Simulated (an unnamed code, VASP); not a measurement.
K in VASP and in the unnamed code

Contents of INCAR:

```
SYSTEM = K
ALGO     = Normal         ! electronic algorithm
EDIFF    = 1E-6           ! SCF threshold, eV
ENCUT    = 520            ! plane-wave cutoff, eV
GGA      = PE             ! functional
ISIF     = 2              ! what is computed and relaxed
ISMEAR   = -1             ! smearing method
LASPH    = .True.         ! aspherical terms in the spheres
LCHARG   = .False.        ! write CHGCAR
LREAL    = .False.        ! projectors in reciprocal space
LWAVE    = .False.        ! write WAVECAR
NBANDS   = 26             ! bands
NELM     = 80             ! most SCF steps
PREC     = Accurate       ! precision mode
SIGMA    = 0.1            ! smearing width, eV
```

The input KPOINTS:

```
k-points
0
Gamma
  8 8 3
  0 0 0
```

Contents of POSCAR:

```
K
1.0
    4.5854600357      0.0000000000      0.0000000000
   -2.2927300178      3.9711248789      0.0000000000
    0.0000000000      0.0000000000     14.9027451160
K
4
Direct
    0.0000000000      0.0000000000      0.0000000000
    0.0000000000      0.0000000000      0.5000000000
    0.3333333333      0.6666666667      0.2500000000
    0.6666666667      0.3333333333      0.7500000000
```

Input for the unnamed code:

```yaml
crystal:
  lattice:
    - [4.5854600357, 0.0, 0.0]
    - [-2.2927300178, 3.9711248789, 0.0]
    - [0.0, 0.0, 14.902745116]
  atoms:
    - { symbol: K, position: [0.0, 0.0, 0.0] }
    - { symbol: K, position: [0.0, 0.0, 0.5] }
    - { symbol: K, position: [0.3333333333, 0.6666666667, 0.25] }
    - { symbol: K, position: [0.6666666667, 0.3333333333, 0.75] }
kpoints:
  mp_grid: { grid: [8, 8, 3] }
scf:
  occupations: { method: fermi_dirac, width: 0.1 }
hamiltonian:
  xc: pbe
  pseudopotentials: { kind: nc }
output:
  forces: true
  stress: true
  eigenvalues: true
```

Change from the starting cell: volume scaled by 0.92, norm-conserving files.

Alike in both runs: task single point; functional PBE; k mesh 8 × 8 × 3; occupations fermi-dirac, width 0.1 eV; no spin polarisation.

```csv
,VASP,unnamed code
version,VASP 6.6.1,unnamed code
potentials or method,"VASP PAW PBE potentials, release 64 (K_sv)",scalar-relativistic
plane-wave cutoff (eV),520,850
valence electrons in the cell,36,36
```

```csv
,VASP,unnamed code,unnamed code less VASP
pressure (GPa),0.4,0.4,+0.01
```

The functional is the same, so the differences come from potentials, cutoffs and numerics.

Cost of the runs:

|  | VASP | unnamed code |
| --- | --- | --- |
| wall time | not given | 13 s |
| run on | 1 core | 1 thread |
| processor | Intel Xeon 6975P-C (Granite Rapids) | Arm Neoverse V2 |
| launch command | `mpirun -np 1 vasp_std > vasp.out` | `dft run input.yaml --threads 1 --pin off --max-ram 3072MiB --backend cpu --events-out ev --progress --plain --runs-dir out` |

Each time is that of a single run on a shared host, so it is rough. A run may also have computed things that aren't shown. The unnamed code was a development build.
